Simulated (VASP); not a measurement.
# Nb (Fm-3m) in VASP: a series of runs

Runs on Nb. Level: PBEsol. Tasks: single point.

All numbers are computed with VASP 6.6.1; they aren't measurements. Logs are shortened: lines on timing, memory, paths and dates and some standing lists are left out, and cuts for length are marked.

## 1. The cell of the first run

The structure is cubic, space group Fm-3m (No. 225). The conventional cell has a = 4.170 Å, b = 4.170 Å, c = 4.170 Å, α = 90.00°, β = 90.00°, γ = 90.00°. Within 3.9 Å of Nb (site symmetry m-3m) lie 12 Nb at 2.95 Å.

This isn't the form of Nb at room conditions, which is bcc.

## 2. Single point, PBEsol

Contents of INCAR:

```
SYSTEM = Nb
ALGO     = Normal         ! electronic algorithm
EDIFF    = 1E-6           ! SCF threshold, eV
ENCUT    = 500            ! plane-wave cutoff, eV
GGA      = PS             ! functional
GGA_COMPAT= .FALSE.      
ISIF     = 2              ! what is computed and relaxed
ISMEAR   = 0              ! smearing method
LASPH    = .TRUE.         ! aspherical terms in the spheres
LCHARG   = .FALSE.        ! write CHGCAR
LREAL    = .FALSE.        ! projectors in reciprocal space
LWAVE    = .FALSE.        ! write WAVECAR
NBANDS   = 12             ! bands
NELM     = 120            ! most SCF steps
PREC     = Accurate       ! precision mode
SIGMA    = 0.1            ! smearing width, eV
```

Contents of KPOINTS:

```
k-points
0
G
  18 18 18
  0 0 0
```

Contents of POSCAR:

```
Nb
1.0
    0.0000000000      2.0852061398      2.0852061398
    2.0852061398      0.0000000000      2.0852061398
    2.0852061398      2.0852061398      0.0000000000
Nb
1
Direct
    0.0000000000      0.0000000000      0.0000000000
```

Potentials or basis: VASP PAW PBE potentials, release 64 (Nb_sv).

The run is started by

```
> cat potpaw_PBE.64/Nb_sv/POTCAR > POTCAR
> mpirun -np 1 vasp_std > vasp.out
```

OUTCAR:

```text
SYSTEM = Nb
   EDIFF = 1E-6
   ENCUT = 500
   GGA = PS
   ISIF = 2
   ISMEAR = 0
   LASPH = .TRUE.
   LREAL = .FALSE.
   NELM = 120
   PREC = Accurate

 ion  position               nearest neighbor table
   1  0.000  0.000  0.000-

  LATTYP: Found a face centered cubic cell.
 ALAT       =     4.1704122796

  Lattice vectors:

 A1 = (   0.0000000000,   2.0852061398,   2.0852061398)
 A2 = (   2.0852061398,   0.0000000000,   2.0852061398)
 A3 = (   2.0852061398,   2.0852061398,   0.0000000000)

Analysis of symmetry for initial positions (statically):
=====================================================================
 Subroutine PRICEL returns:
 Original cell was already a primitive cell.

 Routine SETGRP: Setting up the symmetry group for a
 face centered cubic supercell.

 Subroutine GETGRP returns: Found 48 space group operations
 (whereof 48 operations were pure point group operations)
 out of a pool of 48 trial point group operations.

The static configuration has the point symmetry O_h .

Analysis of symmetry for dynamics (positions and initial velocities):
=====================================================================
 Subroutine PRICEL returns:
 Original cell was already a primitive cell.

 Routine SETGRP: Setting up the symmetry group for a
 face centered cubic supercell.

 Subroutine GETGRP returns: Found 48 space group operations
 (whereof 48 operations were pure point group operations)
 out of a pool of 48 trial point group operations.

The dynamic configuration has the point symmetry O_h .

 Subroutine INISYM returns: Found 48 space group operations
 (whereof 48 operations are pure point group operations),
 and found     1 'primitive' translations

----------------------------------------------------------------------------------------

                                     Primitive cell

  volume of cell :      18.1333

  direct lattice vectors                    reciprocal lattice vectors
     0.000000000  2.085206140  2.085206140    -0.239784446  0.239784446  0.239784446
     2.085206140  0.000000000  2.085206140     0.239784446 -0.239784446  0.239784446
     2.085206140  2.085206140  0.000000000     0.239784446  0.239784446 -0.239784446

  length of vectors
     2.948926803  2.948926803  2.948926803     0.415318844  0.415318844  0.415318844

  position of ions in fractional coordinates (direct lattice)
[... 83 lines left out ...]
   ISIF   =      2    stress and relaxation
   ISYM   =      2    0-nonsym 1-usesym 2-fastsym
   POTIM  = 0.5000    time-step for ionic-motion
   TEBEG  =    0.0;   TEEND  =   0.0 temperature during run
   PSTRESS=    0.0 pullay stress
   NELECT =      13.0000    total number of electrons
   NUPDOWN=      -1.0000    fix difference up-down
   EMIN   =  10.00;   EMAX   =-10.00  energy-range for DOS
   EFERMI =   0.00;   METHOD = LEGACY
   ISMEAR =     0;   SIGMA  =   0.10  broadening in eV -4-tet -1-fermi 0-gaus
   EFERMI_NEDOS =   21; number of points for ismear=-14 and -15
   IALGO  =     38    algorithm
   IMIX   =      4    mixing-type and parameters
     AMIX     =   0.40;   BMIX     =  1.00
     AMIX_MAG =   1.60;   BMIX_MAG =  1.00
  volume/ion in A,a.u.               =      18.13       122.37
  Fermi-wavevector in a.u.,A,eV,Ry     =   1.465200  2.768827 29.209143  2.146811
  Thomas-Fermi vector in A             =   2.581085
   LORBIT       =      0    0 simple, 1 ext, 2 COOP (PROOUT), +10 PAW based schemes
   GGA     = PS    functional components
   LHFCALC =     F    Hartree Fock is set to
   AEXX    =    0.0000 exact exchange contribution
   IVDW    =     0    specifies the selected vdW correction
   LEPSILON=     F    determine dielectric tensor
   LRPA    =     F    only Hartree local field effects (RPA)
 non-spin polarized calculation
 Gauss-broadening in eV      SIGMA  =   0.10
  energy-cutoff  :      500.00
  volume of cell :       18.13
 maximum number of plane-waves:       477
 NGX is ok and might be reduce to    24

 number of electron      13.0000000 magnetization

 Free energy of the ion-electron system (eV)
  ---------------------------------------------------
  ext. energy  EPLUGINS =         0.00000000
  ---------------------------------------------------
  free energy    TOTEN  =       -10.60982187 eV

  energy without entropy =      -10.60331342  energy(sigma->0) =      -10.60656765

 E-fermi :  11.3203     XC(G=0): -12.5968

 val. band max:       11.3118257706   @ k =   0.3333   0.1111   0.0000
 cond. band min:      11.3226355431   @ k =  -0.4444   0.2222   0.0000
 fundamental gap:      0.0108097725
 Fermi energy:        11.3202667786

 k-point     1 :       0.0000    0.0000    0.0000
  band No.  band energies     occupation
      1     -43.3406      2.00000
      2     -18.6798      2.00000
      3     -18.6798      2.00000
      4     -18.6798      2.00000
      5       4.9825      2.00000
      6      11.3959      0.28469
      7      11.3959      0.28469
      8      11.3959      0.28469
      9      14.1165      0.00000
     10      14.1165      0.00000
     11      23.1841      0.00000
     12      28.0746      0.00000
[... 331 lines left out ...]
 k-point    24 :      -0.2222    0.0556    0.0000
  band No.  band energies     occupation
      1     -43.2316      2.00000
      2     -19.3378      2.00000
      3     -18.8070      2.00000
      4     -18.7473      2.00000
      5       6.8395      2.00000
      6      10.4814      2.00000
      7      11.7560      0.00000
      8      11.8797      0.00000
      9      13.6874      0.00000
     10      14.5872      0.00000
     11      24.0504      0.00000
     12      26.7940      0.00000

 [... further k-points ...]

------------------------ aborting loop because EDIFF is reached ----------------------------------------

  FORCE on cell =-STRESS in cart. coord.  units (eV):
  Direction    XX          YY          ZZ          XY          YZ          ZX
  --------------------------------------------------------------------------------------
  -------------------------------------------------------------------------------------
  Total       -0.0384002     -0.0384002     -0.0384002      0.0000000      0.0000000     -0.0000000
  in kB       -3.3928733     -3.3928733     -3.3928733      0.0000000      0.0000000     -0.0000000
  external PRESSURE =      -3.3928733 kB  Pullay stress =       0.0000000 kB

 VOLUME and BASIS-vectors are now :
 -----------------------------------------------------------------------------
  energy-cutoff  :      500.00
  volume of cell :       18.13
      direct lattice vectors                 reciprocal lattice vectors
     0.000000000  2.085206140  2.085206140    -0.239784446  0.239784446  0.239784446
     2.085206140  0.000000000  2.085206140     0.239784446 -0.239784446  0.239784446
     2.085206140  2.085206140  0.000000000     0.239784446  0.239784446 -0.239784446

 POSITION                                       TOTAL-FORCE (eV/Angst)
 -----------------------------------------------------------------------------------
      0.00000      0.00000      0.00000         0.000000      0.000000      0.000000
 -----------------------------------------------------------------------------------
    total drift:                               -0.000000      0.000000     -0.000000

  FREE ENERGIE OF THE ION-ELECTRON SYSTEM (eV)
  ---------------------------------------------------
  free  energy   TOTEN  =       -10.6098218710 eV

  energy  without entropy=      -10.6033134203  energy(sigma->0) =      -10.60656765
```

stdout:

```text
POSCAR found type information on POSCAR Nb
 POSCAR found :  1 types and       1 ions
 scaLAPACK will be used
 -----------------------------------------------------------------------------
|                                                                             |
|                                                                             |
|     You enforced a specific xc type in the INCAR file but a different       |
|     I HOPE YOU KNOW WHAT YOU ARE DOING!                                     |
|                                                                             |
 -----------------------------------------------------------------------------

 LDA part: xc-table for (Slater+PW92), standard interpolation
 POSCAR, INCAR and KPOINTS ok, starting setup
 FFT: planning ... GRIDC
 FFT: planning ... GRID_SOFT
 FFT: planning ... GRID
 WAVECAR not read
 entering main loop
```

Wall time 55 s (1 thread of Intel Xeon (Emerald Rapids), shared host); peak memory 0.16 GiB.

What came out:

* Free energy: -10.6098 eV
* Pressure: -0.3 GPa
* Band gap on the k mesh: zero (an odd number of electrons rules out a gap without spin polarisation)

Caveat: the PAW data sets were made with another functional, which shifts forces and pressure a little.

## 3. Single point, PBEsol

This run uses another cell than the first one, of 18.00 Å³/atom.

Contents of INCAR:

```
SYSTEM = Nb
PREC = Accurate
ENCUT = 500
EDIFF = 1E-6
ISMEAR = 0
SIGMA = 0.1
LREAL = .FALSE.
LASPH = .TRUE.
NELM = 120
ALGO = Normal
ISIF = 2
LWAVE = .FALSE.
LCHARG = .FALSE.
GGA = PS
NBANDS = 12
GGA_COMPAT = .FALSE.
```

Contents of KPOINTS:

```
regular mesh
0
G
  8 8 8
  0 0 0
```

Contents of POSCAR:

```
Nb
1.0
    0.0000000000      2.0800838231      2.0800838231
    2.0800838231      0.0000000000      2.0800838231
    2.0800838231      2.0800838231      0.0000000000
Nb
1
Direct
    0.0000000000      0.0000000000      0.0000000000
```

Potentials or basis: VASP PAW PBE potentials, release 64 (Nb_sv).

The run is started by

```
> cat potpaw_PBE.64/Nb_sv/POTCAR > POTCAR
> mpirun -np 1 vasp_std > vasp.out
```

OUTCAR:

```text
SYSTEM = Nb
   PREC = Accurate
   ENCUT = 500
   EDIFF = 1E-6
   ISMEAR = 0
   LREAL = .FALSE.
   LASPH = .TRUE.
   NELM = 120
   ISIF = 2
   GGA = PS

 ion  position               nearest neighbor table
   1  0.000  0.000  0.000-

  LATTYP: Found a face centered cubic cell.
 ALAT       =     4.1601676462

  Lattice vectors:

 A1 = (   0.0000000000,   2.0800838231,   2.0800838231)
 A2 = (   2.0800838231,   0.0000000000,   2.0800838231)
 A3 = (   2.0800838231,   2.0800838231,   0.0000000000)

Analysis of symmetry for initial positions (statically):
=====================================================================
 Subroutine PRICEL returns:
 Original cell was already a primitive cell.

 Routine SETGRP: Setting up the symmetry group for a
 face centered cubic supercell.

 Subroutine GETGRP returns: Found 48 space group operations
 (whereof 48 operations were pure point group operations)
 out of a pool of 48 trial point group operations.

The static configuration has the point symmetry O_h .

Analysis of symmetry for dynamics (positions and initial velocities):
=====================================================================
 Subroutine PRICEL returns:
 Original cell was already a primitive cell.

 Routine SETGRP: Setting up the symmetry group for a
 face centered cubic supercell.

 Subroutine GETGRP returns: Found 48 space group operations
 (whereof 48 operations were pure point group operations)
 out of a pool of 48 trial point group operations.

The dynamic configuration has the point symmetry O_h .

 Subroutine INISYM returns: Found 48 space group operations
 (whereof 48 operations are pure point group operations),
 and found     1 'primitive' translations

----------------------------------------------------------------------------------------

                                     Primitive cell

  volume of cell :      18.0000

[... 107 lines left out ...]
  volume/ion in A,a.u.               =      18.00       121.47
  Fermi-wavevector in a.u.,A,eV,Ry     =   1.468808  2.775645 29.353179  2.157398
  Thomas-Fermi vector in A             =   2.584261
   LORBIT       =      0    0 simple, 1 ext, 2 COOP (PROOUT), +10 PAW based schemes
   GGA     = PS    functional components
   LHFCALC =     F    Hartree Fock is set to
   AEXX    =    0.0000 exact exchange contribution
   IVDW    =     0    specifies the selected vdW correction
   LEPSILON=     F    determine dielectric tensor
   LRPA    =     F    only Hartree local field effects (RPA)
 non-spin polarized calculation
 Gauss-broadening in eV      SIGMA  =   0.10
  energy-cutoff  :      500.00
  volume of cell :       18.00
 maximum number of plane-waves:       469
 NGX is ok and might be reduce to    24

 number of electron      13.0000000 magnetization

 Free energy of the ion-electron system (eV)
  ---------------------------------------------------
  ext. energy  EPLUGINS =         0.00000000
  ---------------------------------------------------
  free energy    TOTEN  =       -10.60062305 eV

  energy without entropy =      -10.59275172  energy(sigma->0) =      -10.59668739

 E-fermi :  11.4300     XC(G=0): -12.6323

 val. band max:       11.4030348648   @ k =  -0.2500   0.1250   0.0000
 cond. band min:      11.4320389523   @ k =   0.5000   0.2500   0.0000
 fundamental gap:      0.0290040875
 Fermi energy:        11.4300402230

 k-point     1 :       0.0000    0.0000    0.0000
  band No.  band energies     occupation
      1     -43.2038      2.00000
      2     -18.5293      2.00000
      3     -18.5293      2.00000
      4     -18.5293      2.00000
      5       5.0755      2.00000
      6      11.5095      0.26097
      7      11.5095      0.26097
      8      11.5095      0.26097
      9      14.2590      0.00000
     10      14.2590      0.00000
     11      23.3022      0.00000
     12      28.2202      0.00000
[... 331 lines left out ...]
 k-point    24 :      -0.3750    0.2500    0.1250
  band No.  band energies     occupation
      1     -42.9338      2.00000
      2     -19.7134      2.00000
      3     -19.0728      2.00000
      4     -18.8212      2.00000
      5       8.7401      2.00000
      6       9.6909      2.00000
      7      11.3463      1.76392
      8      12.6308      0.00000
      9      15.9799      0.00000
     10      19.1168      0.00000
     11      21.5057      0.00000
     12      25.8942      0.00000

 [... further k-points ...]
[... 5 lines left out ...]
  --------------------------------------------------------------------------------------
  -------------------------------------------------------------------------------------
  Total        0.0490403      0.0490403      0.0490403     -0.0000000      0.0000000      0.0000000
  in kB        4.3650707      4.3650707      4.3650707     -0.0000000      0.0000000      0.0000000
  external PRESSURE =       4.3650707 kB  Pullay stress =       0.0000000 kB

 VOLUME and BASIS-vectors are now :
 -----------------------------------------------------------------------------
  energy-cutoff  :      500.00
  volume of cell :       18.00
      direct lattice vectors                 reciprocal lattice vectors
     0.000000000  2.080083823  2.080083823    -0.240374928  0.240374928  0.240374928
     2.080083823  0.000000000  2.080083823     0.240374928 -0.240374928  0.240374928
     2.080083823  2.080083823  0.000000000     0.240374928  0.240374928 -0.240374928

 POSITION                                       TOTAL-FORCE (eV/Angst)
 -----------------------------------------------------------------------------------
      0.00000      0.00000      0.00000        -0.000000      0.000000      0.000000
 -----------------------------------------------------------------------------------
    total drift:                                0.000000      0.000000     -0.000000

  FREE ENERGIE OF THE ION-ELECTRON SYSTEM (eV)
  ---------------------------------------------------
  free  energy   TOTEN  =       -10.6006230513 eV

  energy  without entropy=      -10.5927517232  energy(sigma->0) =      -10.59668739
```

It took 7 s on 1 thread of Intel Xeon (Emerald Rapids), shared host; peak memory 0.14 GiB.

Results:

```
Free energy            : -10.6006 eV
Pressure               : 0.4 GPa
Band gap on the k mesh : zero (an odd number of electrons rules out a gap without spin polarisation)
```

Caveat: the PAW data sets were made with another functional, which shifts forces and pressure a little.

The gap in the log of VASP goes by the Fermi energy; the results here count the filled bands.